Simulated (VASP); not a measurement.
# Si4O in VASP: a series of runs, part 2 of 2

VASP 6.6.1.

## (4) Single point, PBE+D3(BJ), collinear spin, ferromagnetic start

Contents of INCAR:

```
SYSTEM = Si4O
PREC = Accurate
ENCUT = 640
EDIFF = 1E-6
ISMEAR = 0
SIGMA = 0.05
LREAL = .False.
LASPH = .True.
NELM = 300
ALGO = Normal
ISIF = 2
LWAVE = .False.
LCHARG = .True.
ISPIN = 2
MAGMOM = 0 0 0 0 2
LORBIT = 11
LDIPOL = .True.
IDIPOL = 3
DIPOL = 0.5 0.5 0.326
GGA = PE
IVDW = 12
LVHAR = .True.
LVACPOTAV = .True.
NBANDS = 23
GGA_COMPAT = .False.
NELMDL = -8
AMIX = 0.1
BMIX = 1E-4
AMIX_MAG = 0.4
BMIX_MAG = 1E-4
KPAR = 4
```

Contents of KPOINTS:

```
regular mesh
0
Gamma
  7 7 1
  0 0 0
```

Contents of POSCAR:

```
Si4O
1.0
    3.8333442603      0.0000000000      0.0000000000
    0.0000000000      3.8333442603      0.0000000000
    0.0000000000      0.0000000000     21.2034818054
Si O
4 1
Direct
    0.0000000000      0.5000000000      0.1886482624
    0.0000000000      0.0000000000      0.2525666261
    0.5000000000      0.0000000000      0.3191936744
    0.5000000000      0.5000000000      0.3821769405
    0.7500000000      1.0000000000      0.4859334849
```

Potentials or basis: VASP PAW PBE potentials, release 64 (Si, O).

Command:

```sh
> cat potpaw_PBE.64/Si/POTCAR potpaw_PBE.64/O/POTCAR > POTCAR
> mpirun -np 4 vasp_std > vasp.out
```

OUTCAR:

```text
SYSTEM = Si4O
   PREC = Accurate
   ENCUT = 640
   EDIFF = 1E-6
   ISMEAR = 0
   LREAL = .False.
   LASPH = .True.
   NELM = 300
   ISIF = 2
   ISPIN = 2
   LORBIT = 11
   GGA = PE
   IVDW = 12
   NELMDL = -8
   AMIX = 0.1
   AMIX_MAG = 0.4
 IVDW          = 12

 ion  position               nearest neighbor table
   1  0.000  0.500  0.189-   2 2.35   2 2.35
   2  0.000  0.000  0.253-   1 2.35   1 2.35   3 2.38   3 2.38
   3  0.500  0.000  0.319-   4 2.34   4 2.34   2 2.38   2 2.38
   4  0.500  0.500  0.382-   3 2.34   3 2.34
   5  0.750  0.000  0.486-

  LATTYP: Found a simple tetragonal cell.
 ALAT       =     3.8333442603
 C/A-ratio  =     5.5313273125

  Lattice vectors:

 A1 = (   3.8333442603,   0.0000000000,   0.0000000000)
 A2 = (   0.0000000000,   3.8333442603,   0.0000000000)
 A3 = (   0.0000000000,   0.0000000000,  21.2034818054)

Analysis of symmetry for initial positions (statically):
=====================================================================
 Subroutine PRICEL returns:
 Original cell was already a primitive cell.

 Routine SETGRP: Setting up the symmetry group for a
 simple tetragonal supercell.

 Subroutine GETGRP returns: Found  2 space group operations
 (whereof  2 operations were pure point group operations)
 out of a pool of 16 trial point group operations.

The static configuration has the point symmetry C_1h.

Analysis of symmetry for dynamics (positions and initial velocities):
=====================================================================
 Subroutine PRICEL returns:
 Original cell was already a primitive cell.

 Routine SETGRP: Setting up the symmetry group for a
 simple tetragonal supercell.

 Subroutine GETGRP returns: Found  2 space group operations
 (whereof  2 operations were pure point group operations)
 out of a pool of 16 trial point group operations.

The dynamic configuration has the point symmetry C_1h.

Analysis of structural, dynamic, and magnetic symmetry:
=====================================================================
 Subroutine PRICEL returns:
 Original cell was already a primitive cell.

 Routine SETGRP: Setting up the symmetry group for a
 simple tetragonal supercell.

 Subroutine GETGRP returns: Found  2 space group operations
 (whereof  2 operations were pure point group operations)
 out of a pool of 16 trial point group operations.

The overall configuration has the point symmetry C_1h.

 Subroutine INISYM returns: Found  2 space group operations
 (whereof  2 operations are pure point group operations),
 and found     1 'primitive' translations

----------------------------------------------------------------------------------------

                                     Primitive cell

  volume of cell :     311.5752

  direct lattice vectors                    reciprocal lattice vectors
     3.833344260  0.000000000  0.000000000     0.260868822  0.000000000  0.000000000
     0.000000000  3.833344260  0.000000000     0.000000000  0.260868822  0.000000000
     0.000000000  0.000000000 21.203481805     0.000000000  0.000000000  0.047162066

  length of vectors
     3.833344260  3.833344260 21.203481805     0.260868822  0.260868822  0.047162066

  position of ions in fractional coordinates (direct lattice)
     0.000000000  0.500000000  0.188648262
[... 82 lines left out ...]
   ISYM   =      2    0-nonsym 1-usesym 2-fastsym
   POTIM  = 0.5000    time-step for ionic-motion
   TEBEG  =    0.0;   TEEND  =   0.0 temperature during run
   PSTRESS=    0.0 pullay stress
   NELECT =      22.0000    total number of electrons
   NUPDOWN=      -1.0000    fix difference up-down
   EMIN   =  10.00;   EMAX   =-10.00  energy-range for DOS
   EFERMI =   0.00;   METHOD = LEGACY
   ISMEAR =     0;   SIGMA  =   0.05  broadening in eV -4-tet -1-fermi 0-gaus
   EFERMI_NEDOS =   21; number of points for ismear=-14 and -15
   IALGO  =     38    algorithm
   IMIX   =      4    mixing-type and parameters
     AMIX     =   0.10;   BMIX     =  0.00
     AMIX_MAG =   0.40;   BMIX_MAG =  0.00
  volume/ion in A,a.u.               =      62.32       420.52
  Fermi-wavevector in a.u.,A,eV,Ry     =   0.676646  1.278675  6.229423  0.457850
  Thomas-Fermi vector in A             =   1.754020
   LORBIT       =     11    0 simple, 1 ext, 2 COOP (PROOUT), +10 PAW based schemes
   GGA     = PE    functional components
   LHFCALC =     F    Hartree Fock is set to
   AEXX    =    0.0000 exact exchange contribution
   IVDW    =    12    specifies the selected vdW correction
   LEPSILON=     F    determine dielectric tensor
   LRPA    =     F    only Hartree local field effects (RPA)
 spin polarized calculation
 Gauss-broadening in eV      SIGMA  =   0.05
  energy-cutoff  :      640.00
  volume of cell :      311.58
 maximum number of plane-waves:     11490
   NGX = 15   NGY = 15   NGZ = 87

 dipolmoment           0.000000      0.000000     -0.000016 electrons x Angstroem

 number of electron      22.0000005 magnetization       0.1241916

 number of electron      22.0000004 magnetization      -0.0450955

 dipolmoment           0.000000      0.000000      0.233240 electrons x Angstroem

 Free energy of the ion-electron system (eV)
  ---------------------------------------------------
  ext. energy  EPLUGINS =         0.00000000
  ---------------------------------------------------
  free energy    TOTEN  =       -20.13744012 eV

  energy without entropy =      -20.12881081  energy(sigma->0) =      -20.13312547

 E-fermi :  -3.3200     XC(G=0):  -3.7523

 val. band max:       -3.3226037229   @ k =   0.1429   0.1429   0.0000
 cond. band min:      -3.3198727905   @ k =  -0.1429   0.4286   0.0000
 fundamental gap:      0.0027309324
 Fermi energy:        -3.3200037105

 spin component 1

 k-point     1 :       0.0000    0.0000    0.0000
  band No.  band energies     occupation
      1     -18.8198      1.00000
      2     -14.2364      1.00000
      3     -12.0679      1.00000
      4      -8.7058      1.00000
      5      -5.3542      1.00000
      6      -5.0476      1.00000
[... 405 lines left out ...]
     22       5.5501      0.00000
     23       5.9253      0.00000
 Fermi energy:        -3.3200037105

 spin component 2

 k-point     1 :       0.0000    0.0000    0.0000
  band No.  band energies     occupation
      1     -18.5691      1.00000
      2     -14.2593      1.00000
      3     -12.1031      1.00000
      4      -8.7607      1.00000
      5      -5.3398      1.00000
      6      -5.2760      1.00000
[... 405 lines left out ...]
     22       5.4969      0.00000
     23       5.9210      0.00000

------------------------ aborting loop because EDIFF is reached ----------------------------------------

 Edisp (eV)   -1.00298

 E8    (eV) :    -0.4271

  FORCE on cell =-STRESS in cart. coord.  units (eV):
  Direction    XX          YY          ZZ          XY          YZ          ZX
  --------------------------------------------------------------------------------------
  -------------------------------------------------------------------------------------
  Total      -4.32206    -2.90736    -3.43635     0.00000     0.00000    -0.62908
  in kB     -22.22485   -14.95019   -17.67032     0.00000     0.00000    -3.23483
  external pressure =      -18.28 kB  Pullay stress =        0.00 kB

 VOLUME and BASIS-vectors are now :
 -----------------------------------------------------------------------------
  energy-cutoff  :      640.00
  volume of cell :      311.58
      direct lattice vectors                 reciprocal lattice vectors
     3.833344260  0.000000000  0.000000000     0.260868822  0.000000000  0.000000000
     0.000000000  3.833344260  0.000000000     0.000000000  0.260868822  0.000000000
     0.000000000  0.000000000 21.203481805     0.000000000  0.000000000  0.047162066

 POSITION                                       TOTAL-FORCE (eV/Angst)
 -----------------------------------------------------------------------------------
      0.00000      1.91667      4.00000         0.015067      0.000000      0.003391
      0.00000      0.00000      5.35529        -0.008456      0.000000      0.158331
      1.91667      0.00000      6.76802        -0.042385      0.000000     -0.001335
      1.91667      1.91667      8.10348         0.334297      0.000000      1.094910
      2.87501      0.00000     10.30348        -0.298523      0.000000     -1.255297
 -----------------------------------------------------------------------------------
    total drift:                                0.001751      0.000000      0.007901

  FREE ENERGIE OF THE ION-ELECTRON SYSTEM (eV)
  ---------------------------------------------------
  free  energy   TOTEN  =       -21.1404191072 eV

  energy  without entropy=      -21.1317897939  energy(sigma->0) =      -21.13610445

 vacuum level on the upper side and lower side of the slab         4.897         2.024

 total charge

# of ion       s       p       d       tot
------------------------------------------
    1        0.864   0.720   0.000   1.584
    2        0.775   0.895   0.000   1.670
    3        0.779   0.892   0.000   1.670
    4        0.859   0.674   0.000   1.533
    5        1.613   2.975   0.000   4.588
--------------------------------------------------
tot          4.890   6.155   0.000  11.045

 magnetization (x)

# of ion       s       p       d       tot
------------------------------------------
    1       -0.002  -0.027   0.000  -0.029
    2        0.000  -0.001   0.000  -0.001
    3       -0.001  -0.016   0.000  -0.017
    4       -0.007  -0.015   0.000  -0.022
    5        0.002   0.093   0.000   0.095
--------------------------------------------------
tot         -0.009   0.034   0.000   0.025
```

It took 11 min on 4 MPI ranks of Intel Xeon 6975P-C (Granite Rapids), shared host; peak memory 0.78 GiB.

What came out:

```yaml
Free_energy: -21.1404 eV
Largest_force: 1.290 eV/Å
Net_moment: -0.05 μB per cell
Site_moments: Si -0.03, -0.00, -0.02 (each value once); O +0.10 μB
Valence_electrons_inside_the_program's_atomic_spheres: Si 1.58, 1.67, 1.53 (each value once); O 4.59
Dispersion_energy_per_atom: -0.201 eV
```

Forces in eV/Å, atoms in the order of the input:
```
Si   0.015  0.000  0.003
Si  -0.008  0.000  0.158
Si  -0.042  0.000 -0.001
Si   0.334  0.000  1.095
O   -0.299  0.000 -1.255
```

Levels at points of the mesh, in eV from the Fermi level:
Spin up:
```
           k point  band 9  band 10  band 11  band 12  band 13  band 14
(0.00, 0.00, 0.00)   -0.56    -0.10    -0.05     0.96     1.39     1.82
```
Spin down:
```csv
k point,band 8,band 9,band 10,band 11,band 12,band 13,band 14,band 15
"(0.00, 0.00, 0.00)",-1.04,-0.64,-0.10,0.63,0.67,1.34,1.80,1.96
```

## (5) The runs side by side

| cell | cutoff (eV) | second try | gap on the mesh (eV) | moment (μB) | largest force (eV/Å) |
| --- | --- | --- | --- | --- | --- |
| as given, atomic positions A | 520 | - | none | 1.14 | 3.20 |
| as given, atomic positions B | 520 | - | none | 0.99 | 3.49 |
| as given, atomic positions C | 640 | not_converged | none | 0.05 | 1.29 |

Alike in all rows: task single point; level PBE+D3(BJ); potentials or basis VASP PAW PBE potentials, release 64 (Si, O); spin collinear, ferromagnetic start; k mesh 7 × 7 × 1; smearing gaussian 0.05 eV.

Total energies depend on the potentials used, so only differences within one code and one set of settings carry meaning.

The gap in the log of VASP goes by the Fermi energy; the results here count the filled bands.